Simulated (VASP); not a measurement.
Wanted: the native input for a VASP 6.6.1 run.

* Task: single point
* Functional: PBE
* Potentials or basis: VASP PAW PBE potentials, release 64 (Nb_sv, In_d, Se)
* Cutoff: 520 eV
* k mesh: 12 × 12 × 4
* Occupations: gaussian, width 0.1 eV
* Spin: no spin polarisation
* Dipole correction: no
* Further INCAR settings: ALGO = Normal; EDIFF = 1e-06; NBANDS = 38

The structure of NbIn2Se3 lies in POSCAR:

```
NbIn2Se3
1.0
    3.6519214688      0.0000000000      0.0000000000
   -1.8259607344      3.1626567646      0.0000000000
    0.0000000000      0.0000000000     13.7311838251
Nb In Se
1 2 3
Direct
    0.0000000000      0.0000000000      0.5000000000
    0.3333333333      0.6666666667      0.1435984179
    0.6666666667      0.3333333333      0.8564015821
    0.3333333333      0.6666666667      0.6168864942
    0.6666666667      0.3333333333      0.3831135058
    0.0000000000      0.0000000000      0.0000000000
```

The cell was generated, and may not be a known phase.

The input as run:

INCAR

```
SYSTEM = NbIn2Se3
ALGO = Normal
EDIFF = 1E-6
ENCUT = 520
GGA = PE
ISIF = 2
ISMEAR = 0
LASPH = .True.
LCHARG = .False.
LREAL = .False.
LWAVE = .False.
NBANDS = 38
NELM = 100
PREC = Accurate
SIGMA = 0.1
```

KPOINTS

```
k-points
0
Gamma
  12 12 4
  0 0 0
```

Potentials or basis: VASP PAW PBE potentials, release 64 (Nb_sv, In_d, Se).

Run with:

```console
$ cat potpaw_PBE.64/Nb_sv/POTCAR potpaw_PBE.64/In_d/POTCAR potpaw_PBE.64/Se/POTCAR > POTCAR
$ mpirun -np 1 vasp_std > vasp.out
```

It gave:

| Property | Result |
| --- | --- |
| Pressure | 0.0 GPa |
| Largest force | 0.010 eV/Å |
| Band gap on the k mesh | zero (an odd number of electrons rules out a gap without spin polarisation) |

Caveat: spin-orbit coupling is left out, which moves the levels of the heavy elements; an odd number of electrons without spin polarisation forces a metal; a magnetic or distorted state may lie lower.

Wall time 7.4 min on 1 thread of Intel Xeon 8481C, with other jobs on the host, peak memory 0.54 GiB.
